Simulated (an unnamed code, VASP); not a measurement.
**BN: VASP beside the unnamed code**

```
B N
1.0
     0.00000   -1.81300   -1.81300
     0.00000    1.81300   -1.81300
     3.62600    0.00000    0.00000
B N
2 2
Direct
  0.50000 0.50000 0.51655
  0.00000 0.00000 0.98345
  0.00000 0.50000 0.25000
  0.50000 0.00000 0.75000
```

Change from the starting cell: mode 12 (1156.9 1/cm) frozen in, largest displacement -0.060 Å.

Alike in both runs: task single point; functional r2SCAN; k mesh 10 × 10 × 6; occupations gaussian, width 0.05 eV; no spin polarisation.

```csv
,VASP,unnamed code
version,VASP 6.6.1,unnamed code
potentials or method,"VASP PAW PBE potentials, release 64 (B_h, N_h)","scalar-relativistic, plane waves, PAW"
plane-wave cutoff (eV),1460,500
valence electrons in the cell,16,16
```

|  | VASP | unnamed code | unnamed code less VASP |
| --- | --- | --- | --- |
| gap on the k mesh at the Fermi level (eV) | 3.82 | 3.82 | +0.005 |
| least direct gap on the mesh (eV) | 4.81 | 4.81 | +0.004 |
| pressure (GPa) | -4.3 | -3.9 | +0.46 |
| traceless stress, the component that is largest in VASP (GPa) | -2.07 | -2.08 | -0.004 |
| rms of the force components (eV/Å) | 1.296 | 1.295 | -0.0006 |

VASP's potentials were made for PBE, not for r2SCAN. Atom by atom the forces differ by 0.001 eV/Å (rms over components).

Time and hardware:

- unnamed code: 5.4 s of wall time on 2 threads of an Intel Xeon at 2.5 GHz (Skylake/Cascade Lake), started by `dft run input.yaml --threads 2 --pin off --max-ram 5120MiB --backend cpu --events-out ev --progress --plain --runs-dir out`.

Each time is that of a single run on a host shared with other jobs, which can slow it. A time includes anything else that the run computed. The unnamed code was a development build.
